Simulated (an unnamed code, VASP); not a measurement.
O in VASP and in the unnamed code

File INCAR:

```
PREC     = Accurate       # precision mode
ENCUT    = 520            # plane-wave cutoff, eV
EDIFF    = 1E-6           # SCF threshold, eV
ISMEAR   = -1             # smearing method
SIGMA    = 0.05           # smearing width, eV
LREAL    = False          # projectors in reciprocal space
LASPH    = True           # aspherical terms in the spheres
NELM     = 150            # most SCF steps
ALGO     = Normal         # electronic algorithm
ISIF     = 2              # what is computed and relaxed
LWAVE    = False          # write WAVECAR
LCHARG   = False          # write CHGCAR
ISPIN    = 2              # spin polarisation
MAGMOM   = 0.6 0.6 0.6 -0.6 # initial moments
LORBIT   = 11             # projections on sites
GGA      = PE             # functional
NBANDS   = 24             # bands
```

KPOINTS

```
Automatic mesh
0
Gamma
  6 8 5
```

The input POSCAR:

```
O
1.0
   -2.3944914034      0.0000000000      3.6470501824
    0.0000000000     -3.3248318800      0.0000000000
    3.3083143032      0.0000000000      3.6470501824
O
4
Direct
    0.1301201900      0.0000000000      0.0254538300
    0.6301201900      0.5000000000      0.5254538300
    0.8698798100      0.0000000000      0.9745461700
    0.3698798100      0.5000000000      0.4745461700
```

Input for the unnamed code:

```yaml
crystal:
  lattice:
    - [-2.3944914034, 0.0, 3.6470501824]
    - [0.0, -3.32483188, 0.0]
    - [3.3083143032, 0.0, 3.6470501824]
  atoms:
    - { symbol: O, position: [0.13012019, 0.0, 0.02545383], spin: 0.6 }
    - { symbol: O, position: [0.63012019, 0.5, 0.52545383], spin: 0.6 }
    - { symbol: O, position: [0.86987981, 0.0, 0.97454617], spin: 0.6 }
    - { symbol: O, position: [0.36987981, 0.5, 0.47454617], spin: -0.6 }
magnetization:
  spin_polarized: true
kpoints:
  mp_grid: { grid: [6, 8, 5] }
scf:
  occupations: { method: fermi_dirac, width: 0.05 }
  lower_state_search: "off"
hamiltonian:
  xc: pbe
  pseudopotentials: { kind: paw }
output:
  forces: true
  stress: true
  eigenvalues: true
  populations: true
```

Alike in both runs: task single point; functional PBE; k mesh 6 × 8 × 5; occupations fermi-dirac, width 0.05 eV; collinear spin.

|  | VASP | unnamed code |
| --- | --- | --- |
| version | VASP 6.6.1 | unnamed code |
| potentials or method | VASP PAW PBE potentials, release 64 (O) | PAW with the unnamed code's default frozen-core files, scalar-relativistic |
| plane-wave cutoff (eV) | 520 | 420 |
| valence electrons in the cell | 24 | 24 |

|  | VASP | unnamed code | unnamed code less VASP |
| --- | --- | --- | --- |
| pressure (GPa) | 2.2 | 0.4 | -1.77 |
| traceless stress, the component that is largest in VASP (GPa) | 1.77 | -1.50 | -3.265 |
| rms of the force components (eV/Å) | 0.432 | 0.208 | -0.2241 |
| net moment per atom (μB) | 0.00 | 0.00 | 0.000 |
| size of the moment on the site where the two differ most (μB) | 0.80 | 0.55 | -0.247 |

Site moments also hang on the region over which each program counts them. Atom by atom the forces differ by 0.635 eV/Å (rms over components). The unnamed code's warnings: seeded moment not kept.

Noted on VASP's run: the standard files for N, O and F lose accuracy on very short bonds.

Run times:

- unnamed code: 16 s of wall time on 2 threads of an Arm Neoverse V2, started by `dft run input.yaml --threads 2 --pin off --max-ram 6144MiB --backend cpu --events-out ev --progress --plain --runs-dir out`.

Each run was timed once on a shared host, so it is rough. A run may also have computed things that aren't shown. The unnamed code was a development build. These times show the scale of the cost.
